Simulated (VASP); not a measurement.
Input of a VASP 6.6.1 run:

The input INCAR:

```
PREC     = Accurate       # precision mode
ENCUT    = 600            # plane-wave cutoff, eV
EDIFF    = 1E-6           # SCF threshold, eV
ISMEAR   = 0              # smearing method
SIGMA    = 0.01           # smearing width, eV
LREAL    = F              # projectors in reciprocal space
LASPH    = T              # aspherical terms in the spheres
NELM     = 120            # most SCF steps
ALGO     = Normal         # electronic algorithm
ISIF     = 2              # what is computed and relaxed
LWAVE    = F              # write WAVECAR
LCHARG   = F              # write CHGCAR
GGA      = PE             # functional
NBANDS   = 26             # bands
GGA_COMPAT= F
```

KPOINTS

```
regular mesh
0
Gamma
  5 5 5
```

File POSCAR:

```
Cu2IBr
1.0
    1.9685310750      1.1365319461      6.3876248833
   -1.9685310750      1.1365319461      6.3876248833
    0.0000000000     -2.2730638921      6.3876248833
Cu I Br
2 1 1
Direct
    0.7509690000      0.7509690000      0.7509690000
    0.2490310000      0.2490310000      0.2490310000
    0.0000000000      0.0000000000      0.0000000000
    0.5000000000      0.5000000000      0.5000000000
```

Potentials or basis: VASP PAW PBE potentials, release 64 (Cu, I, Br).

The run is started by

```console
$ cat potpaw_PBE.64/Cu/POTCAR potpaw_PBE.64/I/POTCAR potpaw_PBE.64/Br/POTCAR > POTCAR
$ mpirun -np 1 vasp_std > vasp.out
```

(1) What does it give for the largest force?

(2) What does it give for the band gap on the k mesh?

## Answers

(1) 0.033 eV/Å.

(2) 0.21 eV (least direct gap 0.33 eV).

Caveat: semilocal functionals underestimate gaps, and a narrow one can read as zero; spin-orbit coupling is left out, which moves the levels of the heavy elements.

Run time: the PBE single point behind this (4 atoms in its input) took 3.8 min of wall time on one MPI rank of Intel Xeon Platinum 8375C (Ice Lake). The host was shared with other jobs.
